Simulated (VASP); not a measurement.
# Ta8Se15 (a cell with a defect) in VASP: notebook

The runs below take Ta8Se15 (a cell with a defect) through single point, with PBEsol.

Everything below comes from runs of VASP 6.6.1. Logs are shortened: lines on timing, memory, paths and dates and some standing lists are left out, and cuts for length are marked.

## (1) The cell of the first run

The cell holds a defect, 23 atoms: a = 6.842 Å, b = 6.842 Å, c = 12.677 Å, α = 90.00°, β = 90.00°, γ = 120.00°.

## (2) Single point, PBEsol

INCAR

```
SYSTEM = Ta8Se15
PREC = Accurate ; ENCUT = 520
EDIFF = 1E-6 ; ISMEAR = -1
SIGMA = 0.05 ; LREAL = Auto
LASPH = .TRUE. ; NELM = 80
ALGO = Normal ; ISIF = 2
LWAVE = .FALSE. ; LCHARG = .TRUE.
GGA = PS ; LELF = .TRUE.
LVHAR = .TRUE. ; NBANDS = 106
```

KPOINTS

```
regular mesh
0
G
  3 3 1
  0 0 0
```

POSCAR

```
Ta8Se15
1.0
    6.8421936900      0.0000014300      0.0000000000
   -3.4210956000      5.9255142700      0.0000000000
    0.0000000000      0.0000000000     12.6770044300
Ta Se
8 15
Direct
   -0.0042157794     -0.0242466708      0.2451170556
   -0.0136300650     -0.0092661967      0.7548863024
   -0.0243464716      0.5201084487      0.2372988048
   -0.0007812955      0.5002137985      0.7541614466
    0.4948030898     -0.0016168567      0.2444734493
    0.5048157599     -0.0075837674      0.7558246156
    0.5408572822      0.5365536360      0.2354418993
    0.5059346816      0.5104043529      0.7550435162
    0.1718452082      0.3419390557      0.1379220943
    0.3312902011      0.1633671749      0.6297646297
    0.3312005341      0.1651234782      0.8827223388
    0.1715315266      0.8365445645      0.1066588726
    0.3318830932      0.6645834177      0.6223139736
    0.1533899504      0.7997045598      0.3820027063
    0.3307497130      0.6630173092      0.8879662433
    0.6591305339      0.3322321013      0.1064806759
    0.8328990207      0.1681257969      0.6223326689
    0.5724196214      0.3104721544      0.3807593526
    0.8356711424      0.1696353699      0.8869934583
    0.6880316736      0.8622895471      0.1078003883
    0.8324671334      0.6635150352      0.6212070875
    0.6778924110      0.8547791466      0.3789861419
    0.8334806243      0.6638957614      0.8876757173
```

Potentials or basis: VASP PAW PBE potentials, release 64 (Ta_pv, Se).

Run with:

```bash
cat potpaw_PBE.64/Ta_pv/POTCAR potpaw_PBE.64/Se/POTCAR > POTCAR
mpirun -np 1 vasp_std > vasp.out
```

OUTCAR:

```text
SYSTEM = Ta8Se15
   PREC = Accurate
   ENCUT = 520
   EDIFF = 1E-6
   ISMEAR = -1
   LREAL = Auto
   LASPH = .TRUE.
   NELM = 80
   ISIF = 2
   GGA = PS

 ion  position               nearest neighbor table
   1  0.996  0.976  0.245-  20 2.54  22 2.55   9 2.56  12 2.57  14 2.63   3 3.05   7 3.06   5 3.34
                             5 3.51
   2  0.986  0.991  0.755-  23 2.57  19 2.57  21 2.58  17 2.58  10 2.59  11 2.61   8 3.29   6 3.30
                             4 3.40   4 3.44   6 3.54   8 3.56
   3  0.976  0.520  0.237-  14 2.49  16 2.51  12 2.51   9 2.55  18 3.00   7 3.03   1 3.05   5 3.42
                             5 3.44
   4  0.999  0.500  0.754-  17 2.58  21 2.58  19 2.58  23 2.58  13 2.58  15 2.60   2 3.40   8 3.41
                             6 3.41   6 3.43   8 3.43   2 3.44
   5  0.495  0.998  0.244-  22 2.58  18 2.59  12 2.59  20 2.62  16 2.64  14 2.68   7 3.33   1 3.34
                             3 3.42   3 3.44   1 3.51   7 3.54
   6  0.505  0.992  0.756-  19 2.57  15 2.57  13 2.58  17 2.58  10 2.59  11 2.61   2 3.30   8 3.30
                             4 3.41   4 3.43   8 3.54   2 3.54
   7  0.541  0.537  0.235-  18 2.48   9 2.51  20 2.52  16 2.53  22 2.62   3 3.03   1 3.06   5 3.33
                             5 3.54
   8  0.506  0.510  0.755-  23 2.57  15 2.57  13 2.57  21 2.57  10 2.60  11 2.61   2 3.29   6 3.30
                             4 3.41   4 3.43   6 3.54   2 3.56
   9  0.172  0.342  0.138-   7 2.51   3 2.55   1 2.56
  10  0.331  0.163  0.630-   2 2.59   6 2.59   8 2.60
  11  0.331  0.165  0.883-   6 2.61   2 2.61   8 2.61
  12  0.172  0.837  0.107-   3 2.51   1 2.57   5 2.59
  13  0.332  0.665  0.622-   8 2.57   6 2.58   4 2.58
  14  0.153  0.800  0.382-   3 2.49   1 2.63   5 2.68
  15  0.331  0.663  0.888-   8 2.57   6 2.57   4 2.60
  16  0.659  0.332  0.106-   3 2.51   7 2.53   5 2.64
  17  0.833  0.168  0.622-   6 2.58   4 2.58   2 2.58
  18  0.572  0.310  0.381-   7 2.48   5 2.59   3 3.00
  19  0.836  0.170  0.887-   6 2.57   2 2.57   4 2.58
  20  0.688  0.862  0.108-   7 2.52   1 2.54   5 2.62
  21  0.832  0.664  0.621-   8 2.57   2 2.58   4 2.58
  22  0.678  0.855  0.379-   1 2.55   5 2.58   7 2.62
  23  0.833  0.664  0.888-   2 2.57   8 2.57   4 2.58

  LATTYP: Found a hexagonal cell.
 ALAT       =     6.8421936900
 C/A-ratio  =     1.8527690101

  Lattice vectors:

 A1 = (   6.8421936900,   0.0000014300,   0.0000000000)
 A2 = (  -3.4210956000,   5.9255142700,   0.0000000000)
 A3 = (   0.0000000000,   0.0000000000,  12.6770044300)

Analysis of symmetry for initial positions (statically):
=====================================================================
 Subroutine PRICEL returns:
 Original cell was already a primitive cell.

 Routine SETGRP: Setting up the symmetry group for a
 hexagonal supercell.

 Subroutine GETGRP returns: Found  1 space group operations
 (whereof  1 operations were pure point group operations)
 out of a pool of 24 trial point group operations.

The static configuration has the point symmetry C_1 .

Analysis of symmetry for dynamics (positions and initial velocities):
=====================================================================
 Subroutine PRICEL returns:
 Original cell was already a primitive cell.

 Routine SETGRP: Setting up the symmetry group for a
 hexagonal supercell.

 Subroutine GETGRP returns: Found  1 space group operations
 (whereof  1 operations were pure point group operations)
 out of a pool of 24 trial point group operations.

The dynamic configuration has the point symmetry C_1 .

 Subroutine INISYM returns: Found  1 space group operations
 (whereof  1 operations are pure point group operations),
 and found     1 'primitive' translations

----------------------------------------------------------------------------------------

                                     Primitive cell

  volume of cell :     513.9704

  direct lattice vectors                    reciprocal lattice vectors
     6.842193690  0.000001430  0.000000000     0.146151940  0.084380821  0.000000000
    -3.421095600  5.925514270  0.000000000    -0.000000035  0.168761703  0.000000000
     0.000000000  0.000000000 12.677004430     0.000000000  0.000000000  0.078882989

  length of vectors
     6.842193690  6.842193688 12.677004430     0.168761703  0.168761703  0.078882989

  position of ions in fractional coordinates (direct lattice)
     0.995784221  0.975753329  0.245117056
     0.986369935  0.990733803  0.754886302
     0.975653528  0.520108449  0.237298805
     0.999218705  0.500213798  0.754161447
     0.494803090  0.998383143  0.244473449
     0.504815760  0.992416233  0.755824616
[... 15 lines left out ...]
     0.677892411  0.854779147  0.378986142
     0.833480624  0.663895761  0.887675717

  ion indices of the primitive-cell ions
   primitive index   ion index
                 1           1
                 2           2
                 3           3
                 4           4
                 5           5
                 6           6
[... 15 lines left out ...]
                22          22
                23          23

----------------------------------------------------------------------------------------

 KPOINTS: regular mesh

Automatic generation of k-mesh.
 Grid dimensions read from file:
 generate k-points for:    3    3    1

 Generating k-lattice:

  Cartesian coordinates                     Fractional coordinates (reciprocal lattice)
     0.048717313  0.028126940  0.000000000     0.333333333 -0.000000000  0.000000000
    -0.000000012  0.056253901  0.000000000     0.000000000  0.333333333  0.000000000
     0.000000000  0.000000000  0.078882989     0.000000000  0.000000000  1.000000000

  Length of vectors
     0.056253901  0.056253901  0.078882989

  Shift w.r.t. Gamma in fractional coordinates (k-lattice)
     0.000000000  0.000000000  0.000000000

 Subroutine IBZKPT returns following result:
 ===========================================

 Found      5 irreducible k-points:

 Following reciprocal coordinates:
            Coordinates               Weight
  0.000000  0.000000  0.000000      1.000000
  0.333333  0.000000  0.000000      2.000000
  0.000000  0.333333  0.000000      2.000000
 -0.333333  0.333333  0.000000      2.000000
  0.333333  0.333333  0.000000      2.000000
   k-points           NKPTS =      5   k-points in BZ     NKDIM =      5   number of bands    NBANDS=    106
   number of dos      NEDOS =    301   number of ions     NIONS =     23
   total plane-waves  NPLWV = 279936
   dimension x,y,z NGX =    54 NGY =   54 NGZ =   96
   dimension x,y,z NGXF=   108 NGYF=  108 NGZF=  192
   ions per type =               8  15
   NGX,Y,Z   is equivalent  to a cutoff of  13.12, 13.12, 12.59 a.u.
   NGXF,Y,Z  is equivalent  to a cutoff of  26.24, 26.24, 25.18 a.u.
 SYSTEM =  Ta8Se15
   PREC   = accura    normal or accurate (medium, high low for compatibility)
   ISTART =      0    job   : 0-new  1-cont  2-samecut
   ICHARG =      2    charge: 1-file 2-atom 10-const
   ISPIN  =      1    spin polarized calculation?
   LNONCOLLINEAR =      F non collinear calculations
   LSORBIT =      F    spin-orbit coupling
   LASPH  =      T    aspherical Exc in radial PAW
   ENCUT  =  520.0 eV  38.22 Ry    6.18 a.u.  12.72 12.72 23.57*2*pi/ulx,y,z
   NELM   =     80;   NELMIN=  2; NELMDL= -5     # of ELM steps
   EDIFF  = 0.1E-05   stopping-criterion for ELM
   LREAL  =      T    real-space projection
   EDIFFG = 0.1E-04   stopping-criterion for IOM
   NSW    =      0    number of steps for IOM
   IBRION =     -1    ionic relax: 0-MD 1-quasi-New 2-CG
   NFREE  =      0    steps in history (QN), initial steepest desc. (CG)
   ISIF   =      2    stress and relaxation
   ISYM   =      2    0-nonsym 1-usesym 2-fastsym
   POTIM  = 0.5000    time-step for ionic-motion
   TEBEG  =    0.0;   TEEND  =   0.0 temperature during run
   PSTRESS=    0.0 pullay stress
   NELECT =     178.0000    total number of electrons
   NUPDOWN=      -1.0000    fix difference up-down
   EMIN   =  10.00;   EMAX   =-10.00  energy-range for DOS
   EFERMI =   0.00;   METHOD = LEGACY
   ISMEAR =    -1;   SIGMA  =   0.05  broadening in eV -4-tet -1-fermi 0-gaus
   EFERMI_NEDOS =   21; number of points for ismear=-14 and -15
   IALGO  =     38    algorithm
   IMIX   =      4    mixing-type and parameters
     AMIX     =   0.40;   BMIX     =  1.00
     AMIX_MAG =   1.60;   BMIX_MAG =  1.00
  volume/ion in A,a.u.               =      22.35       150.80
  Fermi-wavevector in a.u.,A,eV,Ry     =   1.149658  2.172539 17.983015  1.321714
  Thomas-Fermi vector in A             =   2.286327
   LORBIT       =      0    0 simple, 1 ext, 2 COOP (PROOUT), +10 PAW based schemes
   GGA     = PS    functional components
   LHFCALC =     F    Hartree Fock is set to
   AEXX    =    0.0000 exact exchange contribution
   IVDW    =     0    specifies the selected vdW correction
   LEPSILON=     F    determine dielectric tensor
   LRPA    =     F    only Hartree local field effects (RPA)
 non-spin polarized calculation
  energy-cutoff  :      520.00
  volume of cell :      513.97
 maximum number of plane-waves:     13860
 NGX is ok and might be reduce to    54
   NGX = 25   NGY = 25   NGZ = 47

 number of electron     178.0000000 magnetization

 Free energy of the ion-electron system (eV)
  ---------------------------------------------------
  ext. energy  EPLUGINS =         0.00000000
  ---------------------------------------------------
  free energy    TOTEN  =      -174.90686867 eV

  energy without entropy =     -174.79326277  energy(sigma->0) =     -174.85006572

 E-fermi :   4.0045     XC(G=0): -10.3368

 val. band max:        3.9859226600   @ k =   0.3333   0.0000   0.0000
 cond. band min:       4.0613369702   @ k =  -0.3333   0.3333   0.0000
 fundamental gap:      0.0754143101
 Fermi energy:         4.0044634737

 k-point     1 :       0.0000    0.0000    0.0000
  band No.  band energies     occupation
      1     -31.0188      2.00000
      2     -30.9887      2.00000
      3     -30.9664      2.00000
      4     -30.9150      2.00000
      5     -30.8352      2.00000
      6     -30.8028      2.00000
[... 509 lines left out ...]
    100       6.3336      0.00000
    101       6.4505      0.00000
 [bands above 101 left out]

------------------------ aborting loop because EDIFF is reached ----------------------------------------

  FORCE on cell =-STRESS in cart. coord.  units (eV):
  Direction    XX          YY          ZZ          XY          YZ          ZX
  --------------------------------------------------------------------------------------
  -------------------------------------------------------------------------------------
  Total       -2.0152855      0.2435183      3.8446444     -0.5475382      1.0063863      2.1874028
  in kB       -6.2821608      0.7591088     11.9847409     -1.7068167      3.1371638      6.8186945
  external PRESSURE =       2.1538963 kB  Pullay stress =       0.0000000 kB

 VOLUME and BASIS-vectors are now :
 -----------------------------------------------------------------------------
  energy-cutoff  :      520.00
  volume of cell :      513.97
      direct lattice vectors                 reciprocal lattice vectors
     6.842193690  0.000001430  0.000000000     0.146151940  0.084380821  0.000000000
    -3.421095600  5.925514270  0.000000000    -0.000000035  0.168761703  0.000000000
     0.000000000  0.000000000 12.677004430     0.000000000  0.000000000  0.078882989

 POSITION                                       TOTAL-FORCE (eV/Angst)
 -----------------------------------------------------------------------------------
      3.47520      5.78184      3.10735        -0.183501     -0.204412     -0.091774
      3.35954      5.87061      9.56970         0.034282      0.015494     -0.025602
      4.89627      3.08191      3.00824        -0.392334     -0.206173      0.272157
      5.12557      2.96403      9.56051         0.002745      0.004996     -0.014397
     -0.03003      5.91593      3.09919        -0.056910      0.076108     -0.062789
      0.05890      5.88058      9.58159        -0.026111      0.016172     -0.005731
[... 15 lines left out ...]
      1.71399      5.06501      4.80441        -0.096188     -0.108213      0.056591
      3.43159      3.93392     11.25307        -0.007921      0.004199      0.035149
 -----------------------------------------------------------------------------------
    total drift:                                0.007579     -0.020054      0.015375

  FREE ENERGIE OF THE ION-ELECTRON SYSTEM (eV)
  ---------------------------------------------------
  free  energy   TOTEN  =      -174.9068686735 eV

  energy  without entropy=     -174.7932627688  energy(sigma->0) =     -174.85006572
```

Run time: 9.2 min. Hardware: 1 thread of Oxide Virtual Turin-like, shared host; peak memory 0.62 GiB.

Results:

* Free energy: -174.9069 eV
* Pressure: 0.2 GPa
* Largest force: 1.220 eV/Å
* Band gap on the k mesh: zero (bands 89 and 90 overlap by 0.14 eV)

Forces on the atoms (eV/Å):
```
Ta  -0.184 -0.204 -0.092
Ta   0.034  0.015 -0.026
Ta  -0.392 -0.206  0.272
Ta   0.003  0.005 -0.014
Ta  -0.057  0.076 -0.063
Ta  -0.026  0.016 -0.006
Ta   0.042  0.038  0.027
Ta  -0.005 -0.029 -0.019
Se  -0.143  0.003  0.317
Se  -0.002  0.003 -0.128
Se  -0.012  0.011  0.058
Se  -0.056 -0.143  0.032
Se   0.000  0.008 -0.037
Se  -0.031  0.276 -0.010
Se  -0.001 -0.005  0.026
Se  -0.124 -0.046 -0.167
Se  -0.006 -0.004 -0.027
Se   1.162  0.369 -0.035
Se   0.001 -0.001  0.029
Se  -0.098 -0.082 -0.161
Se  -0.002  0.003 -0.068
Se  -0.096 -0.108  0.057
Se  -0.008  0.004  0.035
```

Levels at points of the mesh, in eV from the Fermi level:
```
           k point  band 85  band 86  band 87  band 88  band 89  band 90  band 91  band 92  band 93  band 94
(0.00, 0.00, 0.00)    -0.67    -0.54    -0.40    -0.31    -0.26    -0.16     0.16     0.49     1.20     1.35
```

Caveat: the k points lie up to 0.50 Å⁻¹ apart; the PAW data sets were made with another functional, which shifts forces and pressure a little; spin-orbit coupling is left out, which moves the levels of the heavy elements.

## (3) Single point, PBEsol

INCAR

```
ALGO     = Normal         # electronic algorithm
EDIFF    = 1E-7           # SCF threshold, eV
ENCUT    = 520            # plane-wave cutoff, eV
GGA      = PS             # functional
ISIF     = 2              # what is computed and relaxed
ISMEAR   = -1             # smearing method
LASPH    = True           # aspherical terms in the spheres
LCHARG   = False          # write CHGCAR
LREAL    = Auto         
LWAVE    = False          # write WAVECAR
NBANDS   = 106            # bands
NELM     = 60             # most SCF steps
PREC     = Accurate       # precision mode
SIGMA    = 0.05           # smearing width, eV
```

KPOINTS

```
k-points
0
Gamma
  3 3 1
```

POSCAR

```
Ta8Se15
1.0
    6.8421936900      0.0000014300      0.0000000000
   -3.4210956000      5.9255142700      0.0000000000
    0.0000000000      0.0000000000     12.6770044300
Ta Se
8 15
Direct
    0.0159850427     -0.0050469920      0.2493256208
   -0.0206499989     -0.0101874652      0.7555732155
    0.0090314541      0.5354612009      0.2266996131
   -0.0036812177      0.4996567168      0.7543342004
    0.4914204631     -0.0075209848      0.2473111071
    0.5032953002     -0.0094279951      0.7559774119
    0.5307659569      0.5321130112      0.2350568714
    0.5031304340      0.5128006013      0.7556637732
    0.1791325550      0.3414305749      0.1241310602
    0.3274336964      0.1631567300      0.6332474714
    0.3280428758      0.1645893481      0.8823790401
    0.1792498444      0.8498485556      0.1030883918
    0.3278209845      0.6638050896      0.6222359583
    0.1428779199      0.7780342069      0.3841146406
    0.3271458908      0.6630117410      0.8885224473
    0.6662790472      0.3348241109      0.1114474644
    0.8300442745      0.1685976554      0.6220830831
    0.4643352991      0.2776330055      0.3834256765
    0.8319465433      0.1698144270      0.8876291763
    0.6956102507      0.8699914928      0.1125244539
    0.8287655929      0.6627674217      0.6217395477
    0.6868147830      0.8646574431      0.3788282971
    0.8301322521      0.6633400299      0.8882919512
```

Potentials or basis: VASP PAW PBE potentials, release 64 (Ta_pv, Se).

Run with:

```bash
cat potpaw_PBE.64/Ta_pv/POTCAR potpaw_PBE.64/Se/POTCAR > POTCAR
mpirun -np 1 vasp_std > vasp.out
```

Run time: 11 min. Hardware: 1 thread of Oxide Virtual Turin-like, shared host; peak memory 0.62 GiB.

It converged, with:

```
Free energy            : -174.2759 eV
Pressure               : -0.2 GPa
Largest force          : 0.055 eV/Å
Band gap on the k mesh : zero (bands 89 and 90 overlap by 0.02 eV)
```

Forces in eV/Å, atoms in the order of the input:
```
Ta   0.002  0.014  0.004
Ta   0.002 -0.005 -0.004
Ta   0.001 -0.036  0.014
Ta   0.002  0.007 -0.001
Ta  -0.014  0.010  0.001
Ta   0.004  0.000  0.001
Ta  -0.018  0.016  0.013
Ta   0.008  0.002  0.001
Se   0.003 -0.009 -0.039
Se   0.001  0.003 -0.043
Se  -0.010 -0.007  0.041
Se   0.002  0.015 -0.049
Se  -0.009 -0.004 -0.048
Se   0.011  0.012  0.051
Se  -0.011 -0.003  0.054
Se   0.014 -0.007 -0.034
Se  -0.009  0.008 -0.046
Se   0.008 -0.016  0.044
Se  -0.008  0.005  0.054
Se   0.011  0.008 -0.053
Se  -0.004 -0.007 -0.051
Se   0.012 -0.006  0.046
Se   0.002 -0.002  0.045
```

Stress tensor (GPa, compression positive):
```
-1.27 -0.33 -0.19
-0.33 -0.53 -0.23
-0.19 -0.23  1.33
```

Levels at points of the mesh, in eV from the Fermi level:
```tsv
k point	band 85	band 86	band 87	band 88	band 89	band 90	band 91	band 92	band 93	band 94
(0.00, 0.00, 0.00)	-0.71	-0.51	-0.38	-0.27	-0.27	0.11	0.15	0.92	0.96	1.16
```

Caveat: the k points lie up to 0.50 Å⁻¹ apart; the PAW data sets were made with another functional, which shifts forces and pressure a little; spin-orbit coupling is left out, which moves the levels of the heavy elements.

The gap in the log of VASP goes by the Fermi energy; the results here count the filled bands.